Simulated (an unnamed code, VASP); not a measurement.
CsCl: VASP beside the unnamed code

```
Cs Cl
1.0
     4.30529    0.00000    0.00000
     0.00000    4.30529    0.00000
     0.00000    0.00000    4.30529
Cs Cl
1 1
Direct
  0.00000 0.00000 0.00000
  0.50000 0.50000 0.50000
```

Alike in both runs: task single point; functional PBEsol; k mesh 6 × 6 × 6; occupations gaussian, width 0.02 eV; no spin polarisation.

|  | VASP | unnamed code |
| --- | --- | --- |
| version | VASP 6.6.1 | unnamed code |
| potentials or method | VASP PAW PBE potentials, release 64 (Cs_sv, Cl), cutoff 500 eV | scalar-relativistic, plane waves, PAW |
| valence electrons in the cell | 16 | 16 |

|  | VASP | unnamed code | unnamed code less VASP |
| --- | --- | --- | --- |
| gap on the k mesh at the Fermi level (eV) | 4.54 | 4.54 | +0.008 |
| least direct gap on the mesh (eV) | 4.54 | 4.54 | +0.008 |
| pressure (GPa) | -2.0 | -2.0 | 0.00 |

VASP's potentials were made for PBE, not for PBEsol. The functional is the same, so the differences come from potentials, cutoffs and numerics.

Spin-orbit coupling is off throughout.

How long it took:

- unnamed code: 3 s of wall time on 1 thread (processor not recorded), started by `dft run input.yaml --threads 1 --pin off --max-ram 1331MiB --backend cpu --events-out ev --progress --plain --runs-dir out`.

Each run was timed once on a shared host, so it is rough. A run may also have computed things that aren't shown. The unnamed code was a development build. These times show the scale of the cost.
